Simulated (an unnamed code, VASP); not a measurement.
# ZnGe2N in VASP and in the unnamed code

```
Zn Ge N
1.0
     2.86092    0.00000    0.00000
     0.00000    4.02193    0.00000
     0.00000    0.00000    6.16186
Zn Ge N
1 2 1
Direct
  0.00000 0.00000 0.00000
  0.00000 0.50000 0.26860
  0.00000 0.50000 0.73140
  0.50000 0.50000 0.50000
```

Change from the starting cell: species swapped into the CuAgO2 type (Pmmm, No. 47).

Alike in both runs: functional PBE; k mesh 6 × 6 × 4; occupations gaussian, width 0.1 eV; no spin polarisation.

The unnamed code relaxed the structure, and its values are those at the end. VASP's run is a single point on that final structure, the one shown.

```csv
,VASP,unnamed code
version,VASP 6.6.1,unnamed code
potentials or method,"VASP PAW PBE potentials, release 64 (Zn, Ge_d, N)","scalar-relativistic, plane waves, PAW"
plane-wave cutoff (eV),520,420
valence electrons in the cell,45,45
```

```tsv
	VASP	unnamed code	unnamed code less VASP
gap on the k mesh at the Fermi level (eV)	none	none	-
pressure (GPa)	-0.1	-0.1	-0.01
```

A gap of «none» marks a metal or a gap that the smearing closes.

The k mesh is coarse, so the values compare programs but aren't converged.

How long it took:

|  | VASP | unnamed code |
| --- | --- | --- |
| wall time | not given | 48 s |
| run on | 1 core | 1 thread |
| processor | Intel Xeon 6975P-C (Granite Rapids) | Arm Neoverse V2 |
| launch command | `mpirun -np 1 vasp_std > vasp.out` | `dft run input.yaml --threads 1 --pin off --max-ram 2560MiB --backend cpu --events-out ev --progress --plain --runs-dir out` |

Each time is that of a single run on a shared host, so it is rough. The unnamed code's time covers its whole relaxation, of 9 steps. The unnamed code was a development build.
